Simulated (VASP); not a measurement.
H3C2N: single point with PBE+D3(BJ)

H3C2N:

```
C N H
1.0
     8.05175    0.00000    0.00000
     0.00000    8.05175    0.00000
     0.00000    0.00000    8.05175
C N H
12 6 18
Direct
  0.73849 0.73316 0.23396
  0.65947 0.58115 0.29073
  0.21762 0.15513 0.91231
  0.29314 0.99699 0.98002
  0.68676 0.37124 0.86586
  0.81734 0.32821 0.93077
  0.06120 0.25575 0.42423
  0.22957 0.28383 0.53773
  0.61921 0.02545 0.40298
  0.55536 0.05280 0.55738
  0.26848 0.65108 0.81285
  0.14428 0.69165 0.65983
  0.44616 0.56685 0.35463
  0.31936 0.95314 0.16487
  0.95618 0.41983 0.98454
  0.42367 0.30056 0.59485
  0.54529 0.00538 0.67546
  0.99323 0.76210 0.69472
  0.80830 0.93426 0.21938
  0.80513 0.61593 0.25711
  0.73609 0.86327 0.15749
  0.24723 0.21295 0.10439
  0.78066 0.31457 0.72481
  0.01812 0.10885 0.06786
  0.60868 0.56973 0.95225
  0.44334 0.49669 0.05714
  0.85190 0.19314 0.92307
  0.14464 0.33378 0.25423
  0.17676 0.14162 0.46409
  0.12082 0.55331 0.49095
  0.42662 0.25766 0.48620
  0.92218 0.16857 0.41097
  0.48414 0.11727 0.33549
  0.12124 0.52839 0.04826
  0.22421 0.42419 0.91887
  0.54719 0.62765 0.89615
```

```yaml
Program: VASP 6.6.1
Task: single point
Functional: PBE
Dispersion: D3(BJ)
Potentials_or_basis: VASP PAW PBE potentials, release 64 (C, N, H)
Cutoff: 520 eV
k_mesh: 1 × 1 × 1
Occupations: fermi-dirac, width 0.05 eV
Spin: no spin polarisation
```

* Pressure: -6.6 GPa
* Largest force: 29.056 eV/Å
* Dispersion energy per atom: -0.059 eV

Forces in eV/Å, atoms in the order of the input:
```
C    -2.374  -3.636   1.293
C    -6.082   5.087   0.203
C    -0.170  -1.087   4.215
C     0.493  -0.359   9.210
C    -7.132   0.813  -6.940
C    11.974  -0.341   5.817
C     4.772   0.468   0.187
C    -0.567  -0.053   0.755
C    -2.471   3.296  -3.749
C     4.460   7.309 -23.143
C    -1.889   0.216  -1.344
C    -5.544  -0.098   2.167
N     3.702  -0.781  -2.348
N    -0.893   1.066  -9.313
N    -1.073  -0.697   0.306
N    -8.484   2.637   2.237
N    -3.232  -9.805  27.160
N     6.970  -2.714  -1.252
H    -0.153   0.710   0.609
H     4.952  -0.995  -0.606
H    -0.123  -0.710  -0.484
H    -0.674   0.197  -2.654
H    -2.281   1.275   1.401
H     0.723   0.379  -1.260
H    -0.287   0.090  -0.287
H    -0.272   0.403   1.155
H     0.096  -0.546   0.517
H    -1.401  -1.313   1.486
H    -0.262  -0.115  -0.591
H     0.889   1.766   1.718
H     2.006  -2.128  -5.667
H     2.874   1.603   0.718
H     2.535  -1.998  -0.352
H    -0.497  -1.557  -1.764
H    -0.313   1.503   0.298
H    -0.272   0.117   0.301
```

Stress tensor (GPa, compression positive):
```
-12.31  -2.59  -1.58
 -2.59  -4.99  -2.46
 -1.58  -2.46  -2.35
```

Levels at points of the mesh, in eV from the Fermi level:
```csv
k point,band 45,band 46,band 47,band 48,band 49,band 50,band 51,band 52
"(0.00, 0.00, 0.00)",-0.28,-0.22,-0.20,-0.02,0.04,0.09,0.37,0.44
```

Run time: 2.1 min on 1 thread of Intel(R) Xeon(R) Processor (Emerald Rapids), with other jobs on the host, peak memory 0.47 GiB.

Caveat: the k points lie up to 0.78 Å⁻¹ apart; atoms lie so close that the PAW spheres overlap strongly, which falsifies energies and pressures.
